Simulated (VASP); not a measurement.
Wanted: the native input for a VASP 6.6.1 run.

* Task: electric field gradients
* Functional: PBEsol
* Potentials or basis: VASP PAW PBE potentials, release 64 (Ti_sv, B)
* Cutoff: 420 eV
* k mesh: 15 × 15 × 13
* Occupations: fermi-dirac, width 0.08 eV
* Spin: no spin polarisation
* Dipole correction: no
* Further INCAR settings: ALGO = Normal; EDIFF = 1e-08; NBANDS = 16

The structure of TiB2 lies in POSCAR:

```
TiB2
1.0
    3.0291982016      0.0000000000      0.0000000000
   -1.5145991008      2.6233625957      0.0000000000
    0.0000000000      0.0000000000      3.3252520000
Ti B
1 2
Direct
    0.0000000000      0.0000000000      0.0000000000
    0.3333333333      0.6666666667      0.5000000000
    0.6666666667      0.3333333333      0.5000000000
```

This cell differs from its parent crystal: zz strain of +3 %.

One way to write it, as run:

INCAR

```
SYSTEM = TiB2
PREC = Accurate
ENCUT = 420
EDIFF = 1E-8
ISMEAR = -1
SIGMA = 0.08
LREAL = .FALSE.
LASPH = .TRUE.
NELM = 120
ALGO = Normal
ISIF = 2
LWAVE = .FALSE.
LCHARG = .FALSE.
GGA = PS
LEFG = .TRUE.
NBANDS = 16
GGA_COMPAT = .FALSE.
```

KPOINTS

```
Automatic mesh
0
G
  15 15 13
  0 0 0
```

Potentials or basis: VASP PAW PBE potentials, release 64 (Ti_sv, B).

Run with:

```sh
$ cat potpaw_PBE.64/Ti_sv/POTCAR potpaw_PBE.64/B/POTCAR > POTCAR
$ mpirun -np 1 vasp_std > vasp.out
```

It gave:

```yaml
Pressure: -10.7 GPa
Band_gap_on_the_k_mesh: zero (bands 9 and 10 overlap by 0.53 eV)
Largest_electric_field_gradient_by_atom: Ti +22.1; B +6.0 V/Å²
```

Caveat: the cell differs from its parent crystal (zz strain of +3 %); the stress differs along the axes, from -19 to -6 GPa; without QUAD_EFG the Cq values of the log hold for a quadrupole moment of 1 mb, not for the nuclei; the PAW data sets were made with another functional, which shifts forces and pressure a little.

Wall time 40 s on 1 thread of Intel(R) Xeon(R) Processor (Emerald Rapids), on a shared host, peak memory 0.17 GiB.
